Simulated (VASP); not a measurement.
SiO2:

```
Si O
1.0
     3.11252    0.00000    0.00000
     0.00000    3.11252    0.00000
     0.00000    0.00000    4.54574
Si O
2 4
Cartesian
  1.5563 1.5563 2.2729
  0.0000 0.0000 0.0000
  0.0000 1.5563 3.1513
  1.5563 0.0000 3.6673
  1.5563 0.0000 1.3944
  0.0000 1.5563 0.8785
```

- Program: VASP 6.6.1
- Task: relaxation of cell and atoms
- Functional: PBE
- Potentials or basis: VASP PAW PBE potentials, release 64 (Si, O)
- Cutoff: 600 eV
- k mesh: 6 × 6 × 4
- Occupations: gaussian, width 0.1 eV
- Spin: no spin polarisation

At the start: pressure 25.3 GPa; volume 7.34 Å³/atom.

Question: Where does the relaxation end?

Answer: Over 14 steps the energy falls by 559.5 meV/atom and the volume is 9.13 Å³/atom (+24.4 %); space group P4_2/nmc (No. 137, to 0.1 Å) before and after.

Step by step:
```tsv
step	energy change (eV)	largest force (eV/Å)	pressure (GPa)	volume (Å³)
1	0.0000	2.3253	25.29	44.04
2	-1.3704	1.9323	-17.30	51.77
3	-1.4009	1.8652	-21.36	53.07
4	-2.6365	1.0051	-9.02	52.03
5	-3.0464	0.2632	8.42	51.09
6	-3.0460	0.4038	10.27	51.00
7	-3.2277	0.6631	5.87	53.57
8	-3.2463	0.8595	3.77	55.11
9	-3.3027	0.0057	-6.96	56.51
10	-3.3085	0.1999	-4.63	56.18
11	-3.3546	0.0110	-1.31	55.10
12	-3.3564	0.0670	-0.52	54.85
13	-3.3567	0.0401	0.75	54.72
14	-3.3569	0.0030	0.24	54.77
```

Final structure:
```
CELL_PARAMETERS angstrom
2.98429 0.00000 0.00000
0.00000 2.98429 0.00000
0.00000 0.00000 6.14948
ATOMIC_POSITIONS crystal
Si 0.50000 0.50000 0.50000
Si 0.00000 0.00000 0.00000
O 0.00000 0.50000 0.62008
O 0.50000 0.00000 0.87992
O 0.50000 0.00000 0.37992
O 0.00000 0.50000 0.12008
```

Caveat: the volume moved by over 15 % at a fixed basis, so the end points are rough.

The PBE cell relaxation behind this (6 atoms in its input) needed 4.6 min (wall time) on one MPI rank of Intel Xeon 6975P-C (Granite Rapids). Launch command: `mpirun -np 1 vasp_std > vasp.out`. The host was shared with other jobs.
